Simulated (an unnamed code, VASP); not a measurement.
Mg2O: VASP beside the unnamed code

```xyz
6
Lattice="5.2373 0.0000 0.0000 0.0000 5.2373 0.0000 0.0000 0.0000 3.1116" Properties=species:S:1:pos:R:3 pbc="T T T"
Mg    1.5350    1.5350    0.0000
Mg    3.7023    3.7023    0.0000
Mg    4.1536    1.0837    1.5558
Mg    1.0837    4.1536    1.5558
O     0.0000    0.0000    0.0000
O     2.6187    2.6187    1.5558
```

Change from the starting cell: species swapped into the Hf2N type (P4_2/mnm, No. 136).

Alike in both runs: functional PBE; k mesh 3 × 3 × 5; occupations gaussian, width 0.2 eV; no spin polarisation.

The unnamed code relaxed the structure, and its values are those at the end. VASP's run is a single point on that final structure, the one shown.

|  | VASP | unnamed code |
| --- | --- | --- |
| version | VASP 6.6.1 | unnamed code |
| potentials or method | VASP PAW PBE potentials, release 64 (Mg, O) | scalar-relativistic, plane waves, PAW |
| plane-wave cutoff (eV) | 600 | 420 |
| valence electrons in the cell | 20 | 52 |

The unnamed code gave:

```
gap on the k mesh at the Fermi level (eV) : none
pressure (GPa)                            : 0.7
```

What did VASP give for the same quantities?

gap on the k mesh at the Fermi level (eV): none; pressure (GPa): 0.2.

A gap of «none» marks a metal or a gap that the smearing closes. VASP's potentials hold 20 valence electrons a cell and the unnamed code's 52, so a difference there can come from the potentials and not from the codes.

The k mesh is coarse, so the values compare programs but aren't converged.

Time and hardware:

|  | VASP | unnamed code |
| --- | --- | --- |
| wall time | not given | 16 s |
| run on | 1 core | 1 thread |
| processor | Intel Xeon 8259CL | Intel Xeon at 2.5 GHz (Skylake/Cascade Lake) |
| launch command | `mpirun -np 1 vasp_std > vasp.out` | `dft run input.yaml --threads 1 --pin off --max-ram 2560MiB --backend cpu --events-out ev --progress --plain --runs-dir out` |

Each time is that of a single run on a host shared with other jobs, which can slow it. The unnamed code's time covers its whole relaxation, of 4 steps. The unnamed code was a development build. These times show the scale of the cost.
